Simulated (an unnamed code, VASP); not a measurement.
## One calculation of Ti, two programs

```
Ti
1.0
     4.45106    0.00000    0.00000
    -2.22553    3.85473    0.00000
     0.00000    0.00000    2.77044
Ti
3
Direct
  0.97050 0.00000 0.00000
  0.34808 0.66667 0.47426
  0.68142 0.33333 0.52574
```

Change from the starting cell: mode 4 frozen in at -0.071 Å and mode 5 at -0.131 Å (largest displacements).

Alike in both runs: task single point; functional LDA; k mesh 12 × 12 × 14; occupations gaussian, width 0.15 eV; no spin polarisation.

|  | VASP | unnamed code |
| --- | --- | --- |
| version | VASP 6.6.1 | unnamed code |
| potentials or method | VASP PAW LDA potentials, release 64 (Ti_sv) | scalar-relativistic, plane waves, PAW |
| plane-wave cutoff (eV) | 520 | 520 |
| valence electrons in the cell | 36 | 36 |

|  | VASP | unnamed code | unnamed code less VASP |
| --- | --- | --- | --- |
| gap on the k mesh at the Fermi level (eV) | none | none | - |
| pressure (GPa) | 1.0 | 1.2 | +0.15 |
| traceless stress, the component that is largest in VASP (GPa) | 0.81 | 0.81 | +0.006 |
| rms of the force components (eV/Å) | 0.372 | 0.374 | +0.0022 |

The unnamed code warns that its potentials were made for another functional, while VASP's fit it. LDA's correlation is that of Perdew and Zunger in VASP and of Perdew and Wang (1992) in the unnamed code. Atom by atom the forces differ by 0.003 eV/Å (rms over components). A gap of «none» marks a metal or a gap that the smearing closes.

How long it took:

|  | VASP | unnamed code |
| --- | --- | --- |
| wall time | not given | 73 s |
| run on | 1 core | 2 threads |
| processor | Intel Xeon 6975P-C (Granite Rapids) | Arm Neoverse N1 |
| launch command | `mpirun -np 1 vasp_std > vasp.out` | `dft run input.yaml --threads 2 --pin off --max-ram 4096MiB --backend cpu --events-out ev --progress --plain --runs-dir out` |

Each time is that of a single run on a shared host, so it is rough. A time includes anything else that the run computed. The unnamed code was a development build. These times show the scale of the cost.
